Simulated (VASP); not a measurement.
# Te4Se (I4/mmm) in VASP: single point with PBE0

Aim: the single point of Te4Se with PBE0.

Program: VASP 6.6.1. These are calculated values, not measurements. Logs are shortened: lines on timing, memory, paths and dates and some standing lists are left out, and cuts for length are marked.

### 1 The cell of the first run

Symmetry: I4/mmm, No. 139, tetragonal system. Conventional cell: a = 5.696 Å, b = 5.696 Å, c = 11.335 Å, α = 90.00°, β = 90.00°, γ = 90.00°. Se (site symmetry 4/mmm) has 6 Te at 2.58 to 2.85 Å within 3.4 Å. Te (site symmetry mmm) has 2 Se at 2.85 Å and 12 Te at 3.84 to 4.20 Å within 4.2 Å. Within 3.4 Å of Te (site symmetry 4mm) lie 1 Se at 2.58 Å.

### 2 Single point, PBE0

Input file POSCAR:

```
Te4Se
1.0
    0.0000000000      5.6955340000      0.0000000000
    5.6955340000      0.0000000000      0.0000000000
    2.8477670000      2.8477670000     -5.6675970000
Se Te
1 4
Direct
    0.0000000000      0.0000000000      0.0000000000
    0.5000000000      0.0000000000      0.0000000000
    0.0000000000      0.5000000000      0.0000000000
    0.2277000000      0.2277000000      0.5446000000
    0.7723000000      0.7723000000      0.4554000000
```

Input file INCAR.step1:

```
PREC = Accurate ; ENCUT = 400
EDIFF = 1E-5 ; ISMEAR = -1
SIGMA = 0.1 ; LREAL = F
LASPH = T ; NELM = 120
ALGO = Normal ; ISIF = 2
LWAVE = T ; NBANDS = 23
GGA = PE ; GGA_COMPAT = F
```

Input file INCAR.step2:

```
PREC = Accurate ; ENCUT = 400
EDIFF = 1E-6 ; ISMEAR = -1
SIGMA = 0.1 ; LREAL = F
LASPH = T ; NELM = 120
ALGO = Normal ; ISIF = 2
LWAVE = F ; LCHARG = T
GGA = PE ; LHFCALC = T
AEXX = 0.25 ; PRECFOCK = Normal
LELF = T ; LVHAR = T
NBANDS = 23 ; ISTART = 1
GGA_COMPAT = F
```

Input file KPOINTS:

```
Automatic mesh
0
Gamma
  2 2 2
```

Potentials or basis: VASP PAW PBE potentials, release 64 (Se, Te).

Started as:

```
> cat potpaw_PBE.64/Se/POTCAR potpaw_PBE.64/Te/POTCAR > POTCAR
> cp INCAR.step1 INCAR
> mpirun -np 1 vasp_std > vasp.out
> cp INCAR.step2 INCAR
> mpirun -np 1 vasp_std > vasp.out
```

OUTCAR:

```text
PREC = Accurate
   ENCUT = 400
   EDIFF = 1E-6
   ISMEAR = -1
   LREAL = F
   LASPH = T
   NELM = 120
   ISIF = 2
   GGA = PE
   LHFCALC = T
   AEXX = 0.25
   PRECFOCK = Normal
   ISTART = 1

 ion  position               nearest neighbor table
   1  0.000  0.000  0.000-   4 2.58   5 2.58   2 2.85   3 2.85   3 2.85   2 2.85
   2  0.500  0.000  0.000-   1 2.85   1 2.85
   3  0.000  0.500  0.000-   1 2.85   1 2.85
   4  0.228  0.228  0.545-   1 2.58
   5  0.772  0.772  0.455-   1 2.58

  LATTYP: Found a body centered tetragonal cell.
 ALAT       =     5.6955340000
 C/A-ratio  =     1.9901898575

  Lattice vectors:

 A1 = (  -2.8477670000,   2.8477670000,   5.6675970000)
 A2 = (   2.8477670000,  -2.8477670000,   5.6675970000)
 A3 = (   2.8477670000,   2.8477670000,  -5.6675970000)

Analysis of symmetry for initial positions (statically):
=====================================================================
 Subroutine PRICEL returns:
 Original cell was already a primitive cell.

 Routine SETGRP: Setting up the symmetry group for a
 body centered tetragonal supercell.

 Subroutine GETGRP returns: Found 16 space group operations
 (whereof 16 operations were pure point group operations)
 out of a pool of 16 trial point group operations.

The static configuration has the point symmetry D_4h.

Analysis of symmetry for dynamics (positions and initial velocities):
=====================================================================
 Subroutine PRICEL returns:
 Original cell was already a primitive cell.

 Routine SETGRP: Setting up the symmetry group for a
 body centered tetragonal supercell.

 Subroutine GETGRP returns: Found 16 space group operations
 (whereof 16 operations were pure point group operations)
 out of a pool of 16 trial point group operations.

The dynamic configuration has the point symmetry D_4h.

 Subroutine INISYM returns: Found 16 space group operations
 (whereof 16 operations are pure point group operations),
 and found     1 'primitive' translations

----------------------------------------------------------------------------------------

                                     Primitive cell

  volume of cell :     183.8518

  direct lattice vectors                    reciprocal lattice vectors
     0.000000000  5.695534000  0.000000000     0.000000000  0.175576162  0.088220810
     5.695534000  0.000000000  0.000000000     0.175576162  0.000000000  0.088220810
     2.847767000  2.847767000 -5.667597000     0.000000000  0.000000000 -0.176441621

  length of vectors
     5.695534000  5.695534000  6.952784300     0.196494020  0.196494020  0.176441621

  position of ions in fractional coordinates (direct lattice)
     0.000000000  0.000000000  0.000000000
     0.500000000  0.000000000  0.000000000
     0.000000000  0.500000000  0.000000000
     0.227700000  0.227700000  0.544600000
     0.772300000  0.772300000  0.455400000

  ion indices of the primitive-cell ions
   primitive index   ion index
                 1           1
                 2           2
                 3           3
                 4           4
                 5           5

----------------------------------------------------------------------------------------

 KPOINTS: Automatic mesh

Automatic generation of k-mesh.
 Grid dimensions read from file:
 generate k-points for:    2    2    2

 Generating k-lattice:

  Cartesian coordinates                     Fractional coordinates (reciprocal lattice)
     0.000000000  0.087788081  0.044110405     0.500000000  0.000000000  0.000000000
     0.087788081  0.000000000  0.044110405     0.000000000  0.500000000  0.000000000
     0.000000000  0.000000000 -0.088220810     0.000000000  0.000000000  0.500000000

  Length of vectors
     0.098247010  0.098247010  0.088220810

  Shift w.r.t. Gamma in fractional coordinates (k-lattice)
     0.000000000  0.000000000  0.000000000

 Subroutine IBZKPT returns following result:
 ===========================================

 Found      4 irreducible k-points:

 Following reciprocal coordinates:
            Coordinates               Weight
  0.000000  0.000000  0.000000      1.000000
  0.500000  0.000000 -0.000000      4.000000
  0.500000  0.500000 -0.000000      2.000000
  0.000000  0.000000  0.500000      1.000000
   k-points           NKPTS =      4   k-points in BZ     NKDIM =      8   number of bands    NBANDS=     23
   number of dos      NEDOS =    301   number of ions     NIONS =      5
   total plane-waves  NPLWV =  76800
   dimension x,y,z NGX =    40 NGY =   40 NGZ =   48
   dimension x,y,z NGXF=    80 NGYF=   80 NGZF=   96
   ions per type =               1   4
   NGX,Y,Z   is equivalent  to a cutoff of  11.68, 11.68, 11.48 a.u.
   NGXF,Y,Z  is equivalent  to a cutoff of  23.35, 23.35, 22.95 a.u.
 SYSTEM =  unknown system
   PREC   = accura    normal or accurate (medium, high low for compatibility)
   ISTART =      1    job   : 0-new  1-cont  2-samecut
   ICHARG =      0    charge: 1-file 2-atom 10-const
   ISPIN  =      1    spin polarized calculation?
   LNONCOLLINEAR =      F non collinear calculations
   LSORBIT =      F    spin-orbit coupling
   LASPH  =      T    aspherical Exc in radial PAW
   ENCUT  =  400.0 eV  29.40 Ry    5.42 a.u.   9.29  9.29 11.34*2*pi/ulx,y,z
   NELM   =    120;   NELMIN=  2; NELMDL=  0     # of ELM steps
   EDIFF  = 0.1E-05   stopping-criterion for ELM
   LREAL  =      F    real-space projection
   EDIFFG = 0.1E-04   stopping-criterion for IOM
   NSW    =      0    number of steps for IOM
   IBRION =     -1    ionic relax: 0-MD 1-quasi-New 2-CG
   NFREE  =      0    steps in history (QN), initial steepest desc. (CG)
   ISIF   =      2    stress and relaxation
   ISYM   =      3    0-nonsym 1-usesym 2-fastsym
   POTIM  = 0.5000    time-step for ionic-motion
   TEBEG  =    0.0;   TEEND  =   0.0 temperature during run
   PSTRESS=    0.0 pullay stress
   NELECT =      30.0000    total number of electrons
   NUPDOWN=      -1.0000    fix difference up-down
   EMIN   =  10.00;   EMAX   =-10.00  energy-range for DOS
   EFERMI =   0.00;   METHOD = LEGACY
   ISMEAR =    -1;   SIGMA  =   0.10  broadening in eV -4-tet -1-fermi 0-gaus
   EFERMI_NEDOS =   21; number of points for ismear=-14 and -15
   IALGO  =     38    algorithm
   IMIX   =      1    mixing-type and parameters
     AMIX     =   0.40;   BMIX     =  1.00
     AMIX_MAG =   1.60;   BMIX_MAG =  1.00
  volume/ion in A,a.u.               =      36.77       248.14
  Fermi-wavevector in a.u.,A,eV,Ry     =   0.894594  1.690537 10.888720  0.800298
  Thomas-Fermi vector in A             =   2.016819
   LORBIT       =      0    0 simple, 1 ext, 2 COOP (PROOUT), +10 PAW based schemes
   GGA     = PE    functional components
   LHFCALC =     T    Hartree Fock is set to
   PRECFOCK=normal    Normal, Fast or Accurate (Low or Medium for compatibility)
   ENCUT4O =  -1.0   cutoff for four orbital integrals eV
   NKREDX  =     1    reduce k-point grid by
   NKREDY  =     1    reduce k-point grid by
   NKREDZ  =     1    reduce k-point grid by
   AEXX    =    0.2500 exact exchange contribution
   HFSCREEN=    0.0000 screening length (either q_TF or 0.3 A-1)
   HFSCREENC=   0.0000 screening length for correlation (either q_TF or 0.3 A-1)
   ENCUTFOCK=  -1.0 apply spherical cutoff to Coloumb kernel
   IVDW    =     0    specifies the selected vdW correction
   LEPSILON=     F    determine dielectric tensor
   LRPA    =     F    only Hartree local field effects (RPA)
 non-spin polarized calculation
  energy-cutoff  :      400.00
  volume of cell :      183.85
 maximum number of plane-waves:      3387
 NGX is ok and might be reduce to    40

 number of electron      30.0000002 magnetization

 Free energy of the ion-electron system (eV)
  ---------------------------------------------------
  ext. energy  EPLUGINS =         0.00000000
  ---------------------------------------------------
  free energy    TOTEN  =       -18.53018499 eV

  energy without entropy =      -18.48395407  energy(sigma->0) =      -18.50706953

 E-fermi :   2.9622     XC(G=0):  -6.8359

 val. band max:        2.9553881924   @ k =   0.0000   0.0000   0.5000
 cond. band min:       3.4291004620   @ k =   0.0000   0.0000   0.5000
 fundamental gap:      0.4737122696
 Fermi energy:         2.9622054243

 k-point     1 :       0.0000    0.0000    0.0000
  band No.  band energies     occupation
      1     -13.2209      2.00000
      2      -8.8765      2.00000
      3      -8.2279      2.00000
      4      -7.8614      2.00000
      5      -7.5386      2.00000
      6      -3.0996      2.00000
[... 15 lines left out ...]
     22       9.0882      0.00000
     23       9.8569      0.00000

 k-point     2 :       0.5000    0.0000   -0.0000
  band No.  band energies     occupation
      1     -13.0252      2.00000
      2      -9.2948      2.00000
      3      -8.6315      2.00000
      4      -8.0827      2.00000
      5      -7.4764      2.00000
      6      -3.0282      2.00000
[... 15 lines left out ...]
     22      10.4690      0.00000
     23      11.1030      0.00000

 k-point     3 :       0.5000    0.5000   -0.0000
  band No.  band energies     occupation
      1     -12.8707      2.00000
      2      -9.2012      2.00000
      3      -8.6927      2.00000
      4      -8.6441      2.00000
      5      -7.8480      2.00000
      6      -2.1112      2.00000
[... 15 lines left out ...]
     22      10.5965      0.00000
     23      11.4649      0.00000

 k-point     4 :       0.0000    0.0000    0.5000
  band No.  band energies     occupation
      1     -13.1287      2.00000
      2      -9.5969      2.00000
      3      -8.2193      2.00000
      4      -7.8836      2.00000
      5      -6.7425      2.00000
      6      -3.2772      2.00000
[... 15 lines left out ...]
     22       9.0146      0.00000
     23       9.0147      0.00000

------------------------ aborting loop because EDIFF is reached ----------------------------------------

  FORCE on cell =-STRESS in cart. coord.  units (eV):
  Direction    XX          YY          ZZ          XY          YZ          ZX
  --------------------------------------------------------------------------------------
  -------------------------------------------------------------------------------------
  Total       -2.9536778     -2.9536778     -6.6830816      0.0000000     -0.0000000      0.0000000
  in kB      -25.7398400    -25.7398400    -58.2397478      0.0000000     -0.0000000      0.0000000
  external PRESSURE =     -36.5731426 kB  Pullay stress =       0.0000000 kB

 VOLUME and BASIS-vectors are now :
 -----------------------------------------------------------------------------
  energy-cutoff  :      400.00
  volume of cell :      183.85
      direct lattice vectors                 reciprocal lattice vectors
     0.000000000  5.695534000  0.000000000     0.000000000  0.175576162  0.088220810
     5.695534000  0.000000000  0.000000000     0.175576162  0.000000000  0.088220810
     2.847767000  2.847767000 -5.667597000     0.000000000  0.000000000 -0.176441621

 POSITION                                       TOTAL-FORCE (eV/Angst)
 -----------------------------------------------------------------------------------
      0.00000      0.00000      0.00000        -0.000000     -0.000000      0.000000
      0.00000      2.84777      0.00000         0.000000     -0.000000      0.000000
      2.84777      0.00000      0.00000         0.000000      0.000000      0.000000
      2.84777      2.84777     -3.08657         0.000000      0.000000      0.908449
      5.69553      5.69553     -2.58102         0.000000      0.000000     -0.908449
 -----------------------------------------------------------------------------------
    total drift:                                0.000000      0.000000      0.000000

  FREE ENERGIE OF THE ION-ELECTRON SYSTEM (eV)
  ---------------------------------------------------
  free  energy   TOTEN  =       -18.5301849853 eV

  energy  without entropy=      -18.4839540731  energy(sigma->0) =      -18.50706953
```

It took 3.7 min on 1 thread of Intel Xeon 8481C, shared host; peak memory 0.28 GiB.

Results:

```
Free energy            : -18.5302 eV
Pressure               : -3.7 GPa
Largest force          : 0.908 eV/Å
Band gap on the k mesh : zero (bands 15 and 16 overlap by 1.55 eV)
```

Forces on the atoms (eV/Å):
```
Se   0.000  0.000  0.000
Te   0.000  0.000  0.000
Te   0.000  0.000  0.000
Te   0.000  0.000  0.908
Te   0.000  0.000 -0.908
```

Stress tensor (GPa, compression positive):
```
-2.57  0.00  0.00
 0.00 -2.57  0.00
 0.00  0.00 -5.82
```

Caveat: the k points lie up to 0.62 Å⁻¹ apart, too coarse for converged energies and pressures of a metal; the PAW data sets were made with another functional, which shifts forces and pressure a little; spin-orbit coupling is left out, which moves the levels of the heavy elements.

The gap in the log of VASP goes by the Fermi energy; the results here count the filled bands.